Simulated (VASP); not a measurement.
# TaSi2 (P3_212) in VASP: notebook

The runs below take TaSi2 through single point, with PBE.

All numbers are computed with VASP 6.6.1; they aren't measurements. Logs are shortened: lines on timing, memory, paths and dates and some standing lists are left out, and cuts for length are marked.

**1. The cell of the first run**

The structure is trigonal, space group P3_212 (No. 153). Conventional cell: a = 4.806 Å, b = 4.806 Å, c = 6.597 Å, α = 90.00°, β = 90.00°, γ = 120.00°. Ta (site symmetry 2) has 10 Si at 2.63 to 2.89 Å and 4 Ta at 3.01 to 3.52 Å within 3.6 Å. Within 3.6 Å of Si (site symmetry 2) lie 9 Si at 2.58 to 3.53 Å and 5 Ta at 2.63 to 2.78 Å. Si (site symmetry 2) has 9 Si at 2.58 to 3.36 Å and 5 Ta at 2.64 to 2.89 Å within 3.4 Å.

**2. Single point, PBE (atoms displaced along a vibrational mode)**

Input file INCAR:

```
PREC = Accurate ; ENCUT = 500
EDIFF = 1E-6 ; ISMEAR = 0
SIGMA = 0.15 ; LREAL = False
LASPH = True ; NELM = 120
ALGO = Normal ; ISIF = 2
LWAVE = False ; LCHARG = False
GGA = PE ; NBANDS = 38
GGA_COMPAT = False
```

Input file KPOINTS:

```
Automatic mesh
0
Gamma
  12 12 6
```

Input file POSCAR:

```
TaSi2
1.0
    4.8057072896      0.0000000000      0.0000000000
   -2.4028536448      4.1618645960      0.0000000000
    0.0000000000      0.0000000000      6.5973471102
Ta Si
3 6
Direct
    0.4759723082     -0.0480553837      0.5000000000
    0.4759723082      0.5240276918      0.8333333333
    0.0480553837      0.5240276918      0.1666666667
    0.1414266519      0.2828533039      0.5000000000
    0.8235845599      0.1764154401      0.8333333333
    0.7171466961      0.8585733481      0.1666666667
    0.8235845599      0.6471691199      0.5000000000
    0.1414266519      0.8585733481      0.8333333333
    0.3528308801      0.1764154401      0.1666666667
```

Potentials or basis: VASP PAW PBE potentials, release 64 (Ta_pv, Si).

The run is started by

```sh
cat potpaw_PBE.64/Ta_pv/POTCAR potpaw_PBE.64/Si/POTCAR > POTCAR
mpirun -np 1 vasp_std > vasp.out
```

OUTCAR:

```text
PREC = Accurate
   ENCUT = 500
   EDIFF = 1E-6
   ISMEAR = 0
   LREAL = False
   LASPH = True
   NELM = 120
   ISIF = 2
   GGA = PE

 ion  position               nearest neighbor table
   1  0.476  0.952  0.500-   6 2.63   8 2.63   5 2.64   9 2.64   7 2.72   7 2.72   4 2.77   4 2.77
                             4 2.78   7 2.89   2 3.01   3 3.01   2 3.52   3 3.52
   2  0.476  0.524  0.833-   4 2.63   6 2.63   7 2.64   9 2.64   5 2.72   5 2.72   8 2.77   8 2.77
                             8 2.78   5 2.89   1 3.01   3 3.01   1 3.52   3 3.52
   3  0.048  0.524  0.167-   4 2.63   8 2.63   7 2.64   5 2.64   9 2.72   9 2.72   6 2.77   6 2.77
                             6 2.78   9 2.89   1 3.01   2 3.01   1 3.52   2 3.52
   4  0.141  0.283  0.500-   5 2.58   9 2.58   3 2.63   2 2.63   7 2.65   1 2.77   1 2.77   1 2.78
                             7 2.84   7 2.84   8 3.00   6 3.00
   5  0.824  0.176  0.833-   4 2.58   6 2.58   1 2.64   3 2.64   8 2.65   2 2.72   2 2.72   8 2.84
                             8 2.84   2 2.89
   6  0.717  0.859  0.167-   7 2.58   5 2.58   1 2.63   2 2.63   9 2.65   3 2.77   3 2.77   3 2.78
                             9 2.84   9 2.84   4 3.00   8 3.00
   7  0.824  0.647  0.500-   6 2.58   8 2.58   2 2.64   3 2.64   4 2.65   1 2.72   1 2.72   4 2.84
                             4 2.84   1 2.89
   8  0.141  0.859  0.833-   7 2.58   9 2.58   1 2.63   3 2.63   5 2.65   2 2.77   2 2.77   2 2.78
                             5 2.84   5 2.84   4 3.00   6 3.00
   9  0.353  0.176  0.167-   4 2.58   8 2.58   1 2.64   2 2.64   6 2.65   3 2.72   3 2.72   6 2.84
                             6 2.84   3 2.89

  LATTYP: Found a hexagonal cell.
 ALAT       =     4.8057072896
 C/A-ratio  =     1.3728150119

  Lattice vectors:

 A1 = (   4.8057072896,   0.0000000000,   0.0000000000)
 A2 = (  -2.4028536448,   4.1618645960,   0.0000000000)
 A3 = (   0.0000000000,   0.0000000000,   6.5973471102)

Analysis of symmetry for initial positions (statically):
=====================================================================
 Subroutine PRICEL returns:
 Original cell was already a primitive cell.

 Routine SETGRP: Setting up the symmetry group for a
 hexagonal supercell.

 Subroutine GETGRP returns: Found  6 space group operations
 (whereof  2 operations were pure point group operations)
 out of a pool of 24 trial point group operations.

The static configuration has the point symmetry C_2 .
 The point group associated with its full space group is D_3 .

Analysis of symmetry for dynamics (positions and initial velocities):
=====================================================================
 Subroutine PRICEL returns:
 Original cell was already a primitive cell.

 Routine SETGRP: Setting up the symmetry group for a
 hexagonal supercell.

 Subroutine GETGRP returns: Found  6 space group operations
 (whereof  2 operations were pure point group operations)
 out of a pool of 24 trial point group operations.

The dynamic configuration has the point symmetry C_2 .
 The point group associated with its full space group is D_3 .

 Subroutine INISYM returns: Found  6 space group operations
 (whereof  2 operations are pure point group operations),
 and found     1 'primitive' translations

----------------------------------------------------------------------------------------

                                     Primitive cell

  volume of cell :     131.9516

  direct lattice vectors                    reciprocal lattice vectors
     4.805707290  0.000000000  0.000000000     0.208085915  0.120138459  0.000000000
    -2.402853645  4.161864596  0.000000000     0.000000000  0.240276918  0.000000000
     0.000000000  0.000000000  6.597347110     0.000000000  0.000000000  0.151576078

  length of vectors
     4.805707290  4.805707290  6.597347110     0.240276918  0.240276918  0.151576078

  position of ions in fractional coordinates (direct lattice)
     0.475972308  0.951944616  0.500000000
     0.475972308  0.524027692  0.833333333
     0.048055384  0.524027692  0.166666667
     0.141426652  0.282853304  0.500000000
     0.823584560  0.176415440  0.833333333
     0.717146696  0.858573348  0.166666667
     0.823584560  0.647169120  0.500000000
     0.141426652  0.858573348  0.833333333
     0.352830880  0.176415440  0.166666667

  ion indices of the primitive-cell ions
   primitive index   ion index
                 1           1
                 2           2
                 3           3
                 4           4
                 5           5
                 6           6
                 7           7
                 8           8
                 9           9

----------------------------------------------------------------------------------------

 KPOINTS: Automatic mesh

Automatic generation of k-mesh.
 Grid dimensions read from file:
 generate k-points for:   12   12    6

 Generating k-lattice:

  Cartesian coordinates                     Fractional coordinates (reciprocal lattice)
     0.017340493  0.010011538  0.000000000     0.083333333 -0.000000000  0.000000000
     0.000000000  0.020023077  0.000000000     0.000000000  0.083333333  0.000000000
     0.000000000  0.000000000  0.025262680     0.000000000  0.000000000  0.166666667

  Length of vectors
     0.020023077  0.020023077  0.025262680

  Shift w.r.t. Gamma in fractional coordinates (k-lattice)
     0.000000000  0.000000000  0.000000000

 Subroutine IBZKPT returns following result:
 ===========================================

 Found    100 irreducible k-points:

 Following reciprocal coordinates:
            Coordinates               Weight
  0.000000  0.000000  0.000000      1.000000
  0.083333  0.000000  0.000000      6.000000
  0.166667  0.000000  0.000000      6.000000
  0.250000  0.000000  0.000000      6.000000
  0.333333 -0.000000  0.000000      6.000000
  0.416667 -0.000000  0.000000      6.000000
[... 16 lines left out ...]
  0.250000  0.000000  0.166667     12.000000
  0.333333 -0.000000  0.166667     12.000000
 [... further k-points ...]
   k-points           NKPTS =    100   k-points in BZ     NKDIM =    100   number of bands    NBANDS=     38
   number of dos      NEDOS =    301   number of ions     NIONS =      9
   total plane-waves  NPLWV =  62208
   dimension x,y,z NGX =    36 NGY =   36 NGZ =   48
   dimension x,y,z NGXF=    72 NGYF=   72 NGZF=   96
   ions per type =               3   6
   NGX,Y,Z   is equivalent  to a cutoff of  12.45, 12.45, 12.10 a.u.
   NGXF,Y,Z  is equivalent  to a cutoff of  24.91, 24.91, 24.19 a.u.
 SYSTEM =  unknown system
   PREC   = accura    normal or accurate (medium, high low for compatibility)
   ISTART =      0    job   : 0-new  1-cont  2-samecut
   ICHARG =      2    charge: 1-file 2-atom 10-const
   ISPIN  =      1    spin polarized calculation?
   LNONCOLLINEAR =      F non collinear calculations
   LSORBIT =      F    spin-orbit coupling
   LASPH  =      T    aspherical Exc in radial PAW
   ENCUT  =  500.0 eV  36.75 Ry    6.06 a.u.   8.76  8.76 12.03*2*pi/ulx,y,z
   NELM   =    120;   NELMIN=  2; NELMDL= -5     # of ELM steps
   EDIFF  = 0.1E-05   stopping-criterion for ELM
   LREAL  =      F    real-space projection
   EDIFFG = 0.1E-04   stopping-criterion for IOM
   NSW    =      0    number of steps for IOM
   IBRION =     -1    ionic relax: 0-MD 1-quasi-New 2-CG
   NFREE  =      0    steps in history (QN), initial steepest desc. (CG)
   ISIF   =      2    stress and relaxation
   ISYM   =      2    0-nonsym 1-usesym 2-fastsym
   POTIM  = 0.5000    time-step for ionic-motion
   TEBEG  =    0.0;   TEEND  =   0.0 temperature during run
   PSTRESS=    0.0 pullay stress
   NELECT =      57.0000    total number of electrons
   NUPDOWN=      -1.0000    fix difference up-down
   EMIN   =  10.00;   EMAX   =-10.00  energy-range for DOS
   EFERMI =   0.00;   METHOD = LEGACY
   ISMEAR =     0;   SIGMA  =   0.15  broadening in eV -4-tet -1-fermi 0-gaus
   EFERMI_NEDOS =   21; number of points for ismear=-14 and -15
   IALGO  =     38    algorithm
   IMIX   =      4    mixing-type and parameters
     AMIX     =   0.40;   BMIX     =  1.00
     AMIX_MAG =   1.60;   BMIX_MAG =  1.00
  volume/ion in A,a.u.               =      14.66        98.94
  Fermi-wavevector in a.u.,A,eV,Ry     =   1.237547  2.338624 20.837618  1.531522
  Thomas-Fermi vector in A             =   2.372109
   LORBIT       =      0    0 simple, 1 ext, 2 COOP (PROOUT), +10 PAW based schemes
   GGA     = PE    functional components
   LHFCALC =     F    Hartree Fock is set to
   AEXX    =    0.0000 exact exchange contribution
   IVDW    =     0    specifies the selected vdW correction
   LEPSILON=     F    determine dielectric tensor
   LRPA    =     F    only Hartree local field effects (RPA)
 non-spin polarized calculation
 Gauss-broadening in eV      SIGMA  =   0.15
  energy-cutoff  :      500.00
  volume of cell :      131.95
 maximum number of plane-waves:      3396
   NGX = 17   NGY = 17   NGZ = 25

 number of electron      57.0000003 magnetization

 Free energy of the ion-electron system (eV)
  ---------------------------------------------------
  ext. energy  EPLUGINS =         0.00000000
  ---------------------------------------------------
  free energy    TOTEN  =       -71.74160745 eV

  energy without entropy =      -71.70469867  energy(sigma->0) =      -71.72315306

 E-fermi :   9.3530     XC(G=0): -12.0150

 val. band max:        9.3486279528   @ k =   0.1667   0.0000   0.3333
 cond. band min:       9.3534603221   @ k =   0.1667   0.1667   0.5000
 fundamental gap:      0.0048323693
 Fermi energy:         9.3530454212

 k-point     1 :       0.0000    0.0000    0.0000
  band No.  band energies     occupation
      1     -25.2198      2.00000
      2     -25.2198      2.00000
      3     -25.1790      2.00000
      4     -25.1045      2.00000
      5     -25.1045      2.00000
      6     -25.0699      2.00000
[... 30 lines left out ...]
     37      13.4080      0.00000
     38      13.4234      0.00000
[... 941 lines left out ...]
     37      13.1730      0.00000
     38      13.2768      0.00000

 [... further k-points ...]

------------------------ aborting loop because EDIFF is reached ----------------------------------------

  FORCE on cell =-STRESS in cart. coord.  units (eV):
  Direction    XX          YY          ZZ          XY          YZ          ZX
  --------------------------------------------------------------------------------------
  -------------------------------------------------------------------------------------
  Total        0.6031392      0.6031392      1.0714310     -0.0000000      0.0000000      0.0000000
  in kB        7.3234137      7.3234137     13.0094877     -0.0000000      0.0000000      0.0000000
  external PRESSURE =       9.2187717 kB  Pullay stress =       0.0000000 kB

 VOLUME and BASIS-vectors are now :
 -----------------------------------------------------------------------------
  energy-cutoff  :      500.00
  volume of cell :      131.95
      direct lattice vectors                 reciprocal lattice vectors
     4.805707290  0.000000000  0.000000000     0.208085915  0.120138459  0.000000000
    -2.402853645  4.161864596  0.000000000     0.000000000  0.240276918  0.000000000
     0.000000000  0.000000000  6.597347110     0.000000000  0.000000000  0.151576078

 POSITION                                       TOTAL-FORCE (eV/Angst)
 -----------------------------------------------------------------------------------
      0.00000      3.96186      3.29867        -0.000000      1.576395     -0.000000
      1.02822      2.18093      5.49779         1.365198     -0.788197     -0.000000
     -1.02822      2.18093      1.09956        -1.365198     -0.788197      0.000000
     -0.00000      1.17720      3.29867         0.000000      0.281843     -0.000000
      3.53401      0.73422      5.49779         0.054695     -0.031578     -0.000000
      1.38337      3.57327      1.09956        -0.244083     -0.140922     -0.000000
      2.40285      2.69343      3.29867         0.000000      0.063157     -0.000000
     -1.38337      3.57327      5.49779         0.244083     -0.140922      0.000000
      1.27170      0.73422      1.09956        -0.054695     -0.031578      0.000000
 -----------------------------------------------------------------------------------
    total drift:                               -0.000001      0.000000      0.000000

  FREE ENERGIE OF THE ION-ELECTRON SYSTEM (eV)
  ---------------------------------------------------
  free  energy   TOTEN  =       -71.7416074499 eV

  energy  without entropy=      -71.7046986739  energy(sigma->0) =      -71.72315306
```

Wall time 12 min (1 thread of Oxide Virtual Turin-like, shared host); peak memory 0.45 GiB.

Results:

```
Free energy            : -71.7416 eV
Pressure               : 0.9 GPa
Largest force          : 1.576 eV/Å
Band gap on the k mesh : zero (an odd number of electrons rules out a gap without spin polarisation)
```

Forces on the atoms (eV/Å):
```
Ta   0.000  1.576  0.000
Ta   1.365 -0.788  0.000
Ta  -1.365 -0.788  0.000
Si   0.000  0.282  0.000
Si   0.055 -0.032  0.000
Si  -0.244 -0.141  0.000
Si   0.000  0.063  0.000
Si   0.244 -0.141  0.000
Si  -0.055 -0.032  0.000
```

Stress tensor (GPa, compression positive):
```
0.73 0.00 0.00
0.00 0.73 0.00
0.00 0.00 1.30
```

Caveat: the cell differs from its parent crystal (atoms displaced along a vibrational mode); spin-orbit coupling is left out, which moves the levels of the heavy elements; an odd number of electrons without spin polarisation forces a metal; a magnetic or distorted state may lie lower.

[end of part 1 of 2]
